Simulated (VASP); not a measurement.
# ZnTeAs2 (I-42d) in VASP: single point with r2SCAN

Aim: the single point of ZnTeAs2 with r2SCAN.

Program: VASP 6.6.1. These are calculated values, not measurements. Logs are shortened: lines on timing, memory, paths and dates and some standing lists are left out, and cuts for length are marked.

## (1) The cell of the first run

The structure is tetragonal, space group I-42d (No. 122). Conventional cell: a = 6.114 Å, b = 6.114 Å, c = 12.023 Å, α = 90.00°, β = 90.00°, γ = 90.00°. Within 3.4 Å of As (site symmetry 2) lie 2 Te at 2.58 Å and 2 Zn at 2.68 Å. Te (site symmetry -4) has 4 As at 2.58 Å within 3.4 Å. Within 3.5 Å of Zn (site symmetry -4) lie 4 As at 2.68 Å.

## (2) Single point, r2SCAN

The input, POSCAR:

```
ZnTeAs2
1.0
    0.0000000000      6.1139490000      0.0000000000
    6.1139490000      0.0000000000      0.0000000000
    3.0569740000      3.0569740000     -6.0115100000
As Te Zn
4 2 2
Direct
    0.3750000000      0.3890000000      0.7500000000
    0.6110000000      0.1250000000      0.2500000000
    0.8750000000      0.8610000000      0.7500000000
    0.1390000000      0.6250000000      0.2500000000
    0.5000000000      0.5000000000      0.0000000000
    0.2500000000      0.7500000000      0.5000000000
    0.0000000000      0.0000000000      0.0000000000
    0.7500000000      0.2500000000      0.5000000000
```

The input, INCAR.step1:

```
ALGO = Normal
EDIFF = 1E-4
ENCUT = 520
GGA = PE
ISMEAR = -1
LASPH = True
LCHARG = False
LREAL = False
LWAVE = True
NBANDS = 38
NELM = 80
PREC = Accurate
SIGMA = 0.1
```

The input, INCAR.step2:

```
ALGO = Normal
EDIFF = 1E-6
ENCUT = 520
ISIF = 2
ISMEAR = -1
ISTART = 1
LASPH = True
LCHARG = False
LMIXTAU = True
LREAL = False
LWAVE = False
METAGGA = R2SCAN
NBANDS = 38
NELM = 80
PREC = Accurate
SIGMA = 0.1
```

The input, KPOINTS:

```
k-points
0
Gamma
  6 6 6
```

Potentials or basis: VASP PAW PBE potentials, release 64 (As, Te, Zn).

Started as:

```console
$ cat potpaw_PBE.64/As/POTCAR potpaw_PBE.64/Te/POTCAR potpaw_PBE.64/Zn/POTCAR > POTCAR
$ cp INCAR.step1 INCAR
$ mpirun -np 1 vasp_std > vasp.out
$ cp INCAR.step2 INCAR
$ mpirun -np 1 vasp_std > vasp.out
```

OUTCAR:

```text
EDIFF = 1E-6
   ENCUT = 520
   ISIF = 2
   ISMEAR = -1
   ISTART = 1
   LASPH = True
   LREAL = False
   METAGGA = R2SCAN
   NELM = 80
   PREC = Accurate

 ion  position               nearest neighbor table
   1  0.375  0.389  0.750-   5 2.58   6 2.58   8 2.68   7 2.68
   2  0.611  0.125  0.250-   5 2.58   6 2.58   8 2.68   7 2.68
   3  0.875  0.861  0.750-   6 2.58   5 2.58   7 2.68   8 2.68
   4  0.139  0.625  0.250-   6 2.58   5 2.58   7 2.68   8 2.68
   5  0.500  0.500  0.000-   1 2.58   4 2.58   2 2.58   3 2.58
   6  0.250  0.750  0.500-   4 2.58   1 2.58   3 2.58   2 2.58
   7  0.000  0.000  0.000-   3 2.68   4 2.68   2 2.68   1 2.68
   8  0.750  0.250  0.500-   2 2.68   1 2.68   3 2.68   4 2.68

  LATTYP: Found a body centered tetragonal cell.
 ALAT       =     6.1139490000
 C/A-ratio  =     1.9664900705

  Lattice vectors:

 A1 = (  -3.0569740000,   3.0569750000,   6.0115100000)
 A2 = (   3.0569750000,  -3.0569740000,   6.0115100000)
 A3 = (   3.0569740000,   3.0569740000,  -6.0115100000)

Analysis of symmetry for initial positions (statically):
=====================================================================
 Subroutine PRICEL returns:
 Original cell was already a primitive cell.

 Routine SETGRP: Setting up the symmetry group for a
 body centered tetragonal supercell.

 Subroutine GETGRP returns: Found  8 space group operations
 (whereof  4 operations were pure point group operations)
 out of a pool of 16 trial point group operations.

The static configuration has the point symmetry S_4 .
 The point group associated with its full space group is D_2d.

Analysis of symmetry for dynamics (positions and initial velocities):
=====================================================================
 Subroutine PRICEL returns:
 Original cell was already a primitive cell.

 Routine SETGRP: Setting up the symmetry group for a
 body centered tetragonal supercell.

 Subroutine GETGRP returns: Found  8 space group operations
 (whereof  4 operations were pure point group operations)
 out of a pool of 16 trial point group operations.

The dynamic configuration has the point symmetry S_4 .
 The point group associated with its full space group is D_2d.

 Subroutine INISYM returns: Found  8 space group operations
 (whereof  4 operations are pure point group operations),
 and found     1 'primitive' translations

----------------------------------------------------------------------------------------

                                     Primitive cell

  volume of cell :     224.7125

  direct lattice vectors                    reciprocal lattice vectors
     0.000000000  6.113949000  0.000000000     0.000000000  0.163560409  0.083173765
     6.113949000  0.000000000  0.000000000     0.163560409  0.000000000  0.083173765
     3.056974000  3.056974000 -6.011510000     0.000000000  0.000000000 -0.166347557

  length of vectors
     6.113949000  6.113949000  7.404622378     0.183493549  0.183493549  0.166347557

  position of ions in fractional coordinates (direct lattice)
     0.375000000  0.389000000  0.750000000
     0.611000000  0.125000000  0.250000000
     0.875000000  0.861000000  0.750000000
     0.139000000  0.625000000  0.250000000
     0.500000000  0.500000000  0.000000000
     0.250000000  0.750000000  0.500000000
     0.000000000  0.000000000  0.000000000
     0.750000000  0.250000000  0.500000000

  ion indices of the primitive-cell ions
   primitive index   ion index
                 1           1
                 2           2
                 3           3
                 4           4
                 5           5
                 6           6
                 7           7
                 8           8

----------------------------------------------------------------------------------------

 KPOINTS: k-points

Automatic generation of k-mesh.
 Grid dimensions read from file:
 generate k-points for:    6    6    6

 Generating k-lattice:

  Cartesian coordinates                     Fractional coordinates (reciprocal lattice)
     0.000000000  0.027260068  0.013862294     0.166666667  0.000000000 -0.000000000
     0.027260068  0.000000000  0.013862294     0.000000000  0.166666667 -0.000000000
     0.000000000  0.000000000 -0.027724593     0.000000000  0.000000000  0.166666667

  Length of vectors
     0.030582258  0.030582258  0.027724593

  Shift w.r.t. Gamma in fractional coordinates (k-lattice)
     0.000000000  0.000000000  0.000000000

 Subroutine IBZKPT returns following result:
 ===========================================

 Found     30 irreducible k-points:

 Following reciprocal coordinates:
            Coordinates               Weight
  0.000000  0.000000  0.000000      1.000000
  0.166667  0.000000  0.000000      8.000000
  0.333333  0.000000  0.000000      8.000000
  0.500000  0.000000  0.000000      4.000000
  0.166667  0.166667  0.000000      8.000000
  0.333333  0.166667  0.000000     16.000000
[... 16 lines left out ...]
 -0.333333 -0.333333  0.166667      4.000000
 -0.166667 -0.333333  0.166667     16.000000
 [... further k-points ...]
   k-points           NKPTS =     30   k-points in BZ     NKDIM =     30   number of bands    NBANDS=     38
   number of dos      NEDOS =    301   number of ions     NIONS =      8
   total plane-waves  NPLWV = 129024
   dimension x,y,z NGX =    48 NGY =   48 NGZ =   56
   dimension x,y,z NGXF=    96 NGYF=   96 NGZF=  112
   ions per type =               4   2   2
   NGX,Y,Z   is equivalent  to a cutoff of  13.05, 13.05, 12.57 a.u.
   NGXF,Y,Z  is equivalent  to a cutoff of  26.10, 26.10, 25.15 a.u.
 SYSTEM =  unknown system
   PREC   = accura    normal or accurate (medium, high low for compatibility)
   ISTART =      1    job   : 0-new  1-cont  2-samecut
   ICHARG =      0    charge: 1-file 2-atom 10-const
   ISPIN  =      1    spin polarized calculation?
   LNONCOLLINEAR =      F non collinear calculations
   LSORBIT =      F    spin-orbit coupling
   LASPH  =      T    aspherical Exc in radial PAW
   ENCUT  =  520.0 eV  38.22 Ry    6.18 a.u.  11.37 11.37 13.77*2*pi/ulx,y,z
   NELM   =     80;   NELMIN=  2; NELMDL=  0     # of ELM steps
   EDIFF  = 0.1E-05   stopping-criterion for ELM
   LREAL  =      F    real-space projection
   EDIFFG = 0.1E-04   stopping-criterion for IOM
   NSW    =      0    number of steps for IOM
   IBRION =     -1    ionic relax: 0-MD 1-quasi-New 2-CG
   NFREE  =      0    steps in history (QN), initial steepest desc. (CG)
   ISIF   =      2    stress and relaxation
   ISYM   =      2    0-nonsym 1-usesym 2-fastsym
   POTIM  = 0.5000    time-step for ionic-motion
   TEBEG  =    0.0;   TEEND  =   0.0 temperature during run
   PSTRESS=    0.0 pullay stress
   NELECT =      56.0000    total number of electrons
   NUPDOWN=      -1.0000    fix difference up-down
   EMIN   =  10.00;   EMAX   =-10.00  energy-range for DOS
   EFERMI =   0.00;   METHOD = LEGACY
   ISMEAR =    -1;   SIGMA  =   0.10  broadening in eV -4-tet -1-fermi 0-gaus
   EFERMI_NEDOS =   21; number of points for ismear=-14 and -15
   IALGO  =     38    algorithm
   IMIX   =      4    mixing-type and parameters
     AMIX     =   0.40;   BMIX     =  1.00
     AMIX_MAG =   1.60;   BMIX_MAG =  1.00
  volume/ion in A,a.u.               =      28.09       189.55
  Fermi-wavevector in a.u.,A,eV,Ry     =   1.030216  1.946827 14.440485  1.061346
  Thomas-Fermi vector in A             =   2.164303
   LORBIT       =      0    0 simple, 1 ext, 2 COOP (PROOUT), +10 PAW based schemes
   METAGGA = R2SCAN    functional components
   LHFCALC =     F    Hartree Fock is set to
   AEXX    =    0.0000 exact exchange contribution
   IVDW    =     0    specifies the selected vdW correction
   LEPSILON=     F    determine dielectric tensor
   LRPA    =     F    only Hartree local field effects (RPA)
 non-spin polarized calculation
  energy-cutoff  :      520.00
  volume of cell :      224.71
 maximum number of plane-waves:      6070
 NGX is ok and might be reduce to    48

 number of electron      55.9999985 magnetization

 Free energy of the ion-electron system (eV)
  ---------------------------------------------------
  ext. energy  EPLUGINS =         0.00000000
  ---------------------------------------------------
  free energy    TOTEN  =      -123.93494625 eV

  energy without entropy =     -123.79497287  energy(sigma->0) =     -123.86495956

 E-fermi :   3.7597     XC(G=0):  -9.3038

 val. band max:        3.7376119735   @ k =  -0.1667   0.0000   0.3333
 cond. band min:       3.8074573101   @ k =  -0.3333   0.0000   0.3333
 fundamental gap:      0.0698453366
 Fermi energy:         3.7596756163

 k-point     1 :       0.0000    0.0000    0.0000
  band No.  band energies     occupation
      1     -11.6659      2.00000
      2      -9.7255      2.00000
      3      -8.1874      2.00000
      4      -8.1506      2.00000
      5      -8.1506      2.00000
      6      -5.3648      2.00000
[... 30 lines left out ...]
     37       7.9545      0.00000
     38       8.0010      0.00000

 k-point     2 :       0.1667    0.0000    0.0000
  band No.  band energies     occupation
      1     -11.5980      2.00000
      2      -9.9304      2.00000
      3      -8.2101      2.00000
      4      -8.1888      2.00000
      5      -7.9147      2.00000
      6      -5.4359      2.00000
[... 30 lines left out ...]
     37       7.9183      0.00000
     38       8.1127      0.00000

 k-point     3 :       0.3333    0.0000    0.0000
  band No.  band energies     occupation
      1     -11.4243      2.00000
      2     -10.2977      2.00000
      3      -8.3091      2.00000
      4      -8.2351      2.00000
      5      -7.4693      2.00000
      6      -5.5756      2.00000
[... 30 lines left out ...]
     37       7.9333      0.00000
[... 781 lines left out ...]
 k-point    23 :      -0.3333   -0.3333    0.1667
  band No.  band energies     occupation
      1     -10.9285      2.00000
      2     -10.9285      2.00000
      3      -8.3703      2.00000
      4      -8.3703      2.00000
      5      -6.4134      2.00000
      6      -6.4133      2.00000
[... 30 lines left out ...]
     37       7.8084      0.00000
     38       7.8084      0.00000

 k-point    24 :      -0.1667   -0.3333    0.1667
  band No.  band energies     occupation
      1     -11.1325      2.00000
      2     -10.7402      2.00000
      3      -8.4083      2.00000
      4      -8.2502      2.00000
      5      -6.8084      2.00000
      6      -6.0290      2.00000
[... 30 lines left out ...]
     37       7.6789      0.00000
     38       8.0867      0.00000

 [... further k-points ...]

------------------------ aborting loop because EDIFF is reached ----------------------------------------

  FORCE on cell =-STRESS in cart. coord.  units (eV):
  Direction    XX          YY          ZZ          XY          YZ          ZX
  --------------------------------------------------------------------------------------
  -------------------------------------------------------------------------------------
  Total        3.0540572      3.0540572      8.9036079      0.0000000      0.0000007      0.0000007
  in kB       21.7751200     21.7751200     63.4818260      0.0000000      0.0000053      0.0000053
  external PRESSURE =      35.6773553 kB  Pullay stress =       0.0000000 kB

 VOLUME and BASIS-vectors are now :
 -----------------------------------------------------------------------------
  energy-cutoff  :      520.00
  volume of cell :      224.71
      direct lattice vectors                 reciprocal lattice vectors
     0.000000000  6.113949000  0.000000000     0.000000000  0.163560409  0.083173765
     6.113949000  0.000000000  0.000000000     0.163560409  0.000000000  0.083173765
     3.056974000  3.056974000 -6.011510000     0.000000000  0.000000000 -0.166347557

 POSITION                                       TOTAL-FORCE (eV/Angst)
 -----------------------------------------------------------------------------------
      4.67106      4.58546     -4.50863        -2.223064     -0.000000      0.000000
      1.52849      4.49987     -1.50288         0.000000      2.223064      0.000000
      7.55684      7.64244     -4.50863         2.223064     -0.000000      0.000000
      4.58546      1.61408     -1.50288         0.000000     -2.223064      0.000000
      3.05697      3.05697      0.00000         0.000000     -0.000000      0.000000
      6.11395      3.05697     -3.00576         0.000000     -0.000000      0.000000
      0.00000      0.00000      0.00000         0.000000     -0.000000      0.000000
      3.05697      6.11395     -3.00576         0.000000     -0.000000      0.000000
 -----------------------------------------------------------------------------------
    total drift:                               -0.000117     -0.000117     -0.001062

  FREE ENERGIE OF THE ION-ELECTRON SYSTEM (eV)
  ---------------------------------------------------
  free  energy   TOTEN  =      -123.9349462537 eV

  energy  without entropy=     -123.7949728715  energy(sigma->0) =     -123.86495956
```

It took 12 min on 1 thread of AMD EPYC 9R45 (Zen 5), shared host; peak memory 0.5 GiB.

Results:

```
Free energy            : -123.9349 eV
Pressure               : 3.6 GPa
Largest force          : 2.223 eV/Å
Band gap on the k mesh : zero (bands 28 and 29 overlap by 0.19 eV)
```

Forces on the atoms (eV/Å):
```
As  -2.223  0.000  0.000
As   0.000  2.223  0.000
As   2.223  0.000  0.000
As   0.000 -2.223  0.000
Te   0.000  0.000  0.000
Te   0.000  0.000  0.000
Zn   0.000  0.000  0.000
Zn   0.000  0.000  0.000
```

Levels at points of the mesh, in eV from the Fermi level:
| k point | band 26 | band 27 | band 28 | band 29 | band 30 | band 31 |
| --- | --- | --- | --- | --- | --- | --- |
| (0.00, 0.00, 0.00) | -1.56 | -1.41 | -0.16 | 0.23 | 0.28 | 0.28 |
| (0.50, 0.00, 0.00) | -1.90 | -0.20 | -0.09 | 0.32 | 1.32 | 1.77 |
| (0.50, 0.50, 0.00) | -1.95 | -1.16 | -1.16 | 0.41 | 0.41 | 1.71 |
| (0.00, 0.00, 0.50) | -2.05 | -0.35 | -0.35 | -0.12 | -0.12 | 0.84 |

Caveat: the cell stands under pressure; the PAW data sets were made with another functional, which shifts forces and pressure a little; spin-orbit coupling is left out, which moves the levels of the heavy elements.

The gap in the log of VASP goes by the Fermi energy; the results here count the filled bands.